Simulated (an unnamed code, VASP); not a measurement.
## Si: VASP beside the unnamed code

```xyz
2
Lattice="0.0213 2.7109 2.6896 2.7109 0.0213 2.6896 2.7322 2.7322 0.0000" Properties=species:S:1:pos:R:3 pbc="T T T"
Si    0.0000    0.0000    0.0060
Si    1.3661    1.3661    1.3387
```

Change from the starting cell: strained cell.

Alike in both runs: functional PBEsol; k mesh 10 × 10 × 10; occupations gaussian, width 0.02 eV; no spin polarisation.

The unnamed code relaxed the structure, and its values are those at the end. VASP's run is a single point on that final structure, the one shown.

|  | VASP | unnamed code |
| --- | --- | --- |
| version | VASP 6.6.1 | unnamed code |
| potentials or method | VASP PAW PBE potentials, release 64 (Si) | scalar-relativistic, plane waves, PAW |
| plane-wave cutoff (eV) | 500 | 420 |
| valence electrons in the cell | 8 | 8 |

|  | VASP | unnamed code | unnamed code less VASP |
| --- | --- | --- | --- |
| gap on the k mesh at the Fermi level (eV) | 0.32 | 0.33 | +0.007 |
| least direct gap on the mesh (eV) | 2.39 | 2.39 | +0.003 |
| pressure (GPa) | 1.5 | 1.4 | -0.12 |

VASP's potentials were made for PBE, not for PBEsol, and the unnamed code warns of the same on its side. The unnamed code's warnings: stress scf threshold loose.

Time and hardware:

- unnamed code: 14 s of wall time on 3 threads of an Intel Xeon at 2.6 GHz (Ice Lake), started by `dft run input.yaml --threads 3 --pin off --max-ram 6144MiB --backend cpu --events-out ev --progress --plain --runs-dir out`.

Each run was timed once on a host shared with other jobs, which can slow it. The unnamed code's time covers its whole relaxation, of 2 steps. The unnamed code was a development build.
